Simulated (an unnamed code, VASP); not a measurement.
# ZrH4: VASP beside the unnamed code

```
Zr H
1.0
     3.17188    0.00000    0.00000
     0.00000    3.17188    0.00000
     0.00000    0.00000    3.17188
Zr H
1 4
Cartesian
  0.0000 0.0000 0.0000
  1.5859 1.5859 1.5859
  0.0000 1.5859 1.5859
  1.5859 0.0000 1.5859
  1.5859 1.5859 0.0000
```

Alike in both runs: task single point; functional PBE; k mesh 6 × 6 × 6; occupations gaussian, width 0.1 eV; collinear spin.

|  | VASP | unnamed code |
| --- | --- | --- |
| version | VASP 6.6.1 | unnamed code |
| potentials or method | VASP PAW PBE potentials, release 64 (Zr_sv, H) | scalar-relativistic, plane waves, PAW |
| plane-wave cutoff (eV) | 520 | 420 |
| valence electrons in the cell | 16 | 16 |

The unnamed code gave:

- gap on the k mesh at the Fermi level (eV): none
- pressure (GPa): 0.0
- net moment per atom (μB): 0.00

Problem. What did VASP give for the same quantities?

Solution. gap on the k mesh at the Fermi level (eV): none; pressure (GPa): -0.1; net moment per atom (μB): 0.00.

A gap of «none» marks a metal or a gap that the smearing closes. The unnamed code's warnings: seeded moment not kept.

Cost of the runs:

|  | VASP | unnamed code |
| --- | --- | --- |
| wall time | not given | 4.9 s |
| run on | 1 core | 1 thread |
| processor | Intel Xeon Platinum 8488C (Sapphire Rapids) | Intel Xeon at 2.5 GHz (Skylake/Cascade Lake) |
| launch command | `mpirun -np 1 vasp_std > vasp.out` | `dft run input.yaml --threads 1 --pin off --max-ram 2560MiB --backend cpu --events-out ev --progress --plain --runs-dir out` |

Each time is that of a single run on a shared host, so it is rough. A run may also have computed things that aren't shown. The unnamed code was a development build.
